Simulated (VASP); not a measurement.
Here is a VASP 6.6.1 calculation.

INCAR

```
ALGO = Normal ; EDIFF = 1E-6
ENCUT = 500 ; GGA = CA
GGA_COMPAT = F ; ISIF = 2
ISMEAR = 0 ; LASPH = T
LCHARG = T ; LELF = T
LREAL = F ; LVHAR = T
LWAVE = F ; NBANDS = 15
NELM = 120 ; PREC = Accurate
SIGMA = 0.1
```

KPOINTS

```
k-points
0
Gamma
  15 15 12
```

File POSCAR:

```
HfB2
1.0
    3.1853170417      0.0000000000      0.0000000000
   -1.5926585209      2.7585654772      0.0000000000
    0.0000000000      0.0000000000      3.5401235460
Hf B
1 2
Direct
    0.0000000000      0.0000000000      0.0000000000
    0.3333333333      0.6666666667      0.5000000000
    0.6666666667      0.3333333333      0.5000000000
```

Potentials or basis: VASP PAW LDA potentials, release 64 (Hf_pv, B).

Command:

```bash
$ cat potpaw_LDA.64/Hf_pv/POTCAR potpaw_LDA.64/B/POTCAR > POTCAR
$ mpirun -np 1 vasp_std > vasp.out
```

**Question.** What does it give for the pressure?

**Answer.** -19.7 GPa.

**Question.** Predict the band gap on the k mesh.

**Answer.** Zero (bands 8 and 9 overlap by 0.99 eV).

Stress tensor (GPa, compression positive):
```
-19.73   0.00   0.00
  0.00 -19.73   0.00
  0.00   0.00 -19.51
```

Caveat: the cell stands under tension; spin-orbit coupling is left out, which moves the levels of the heavy elements.

The LDA single point behind this (3 atoms in its input) took 49 s of wall time on one MPI rank of Intel Xeon 8259CL. The host was shared, so the time is rough.
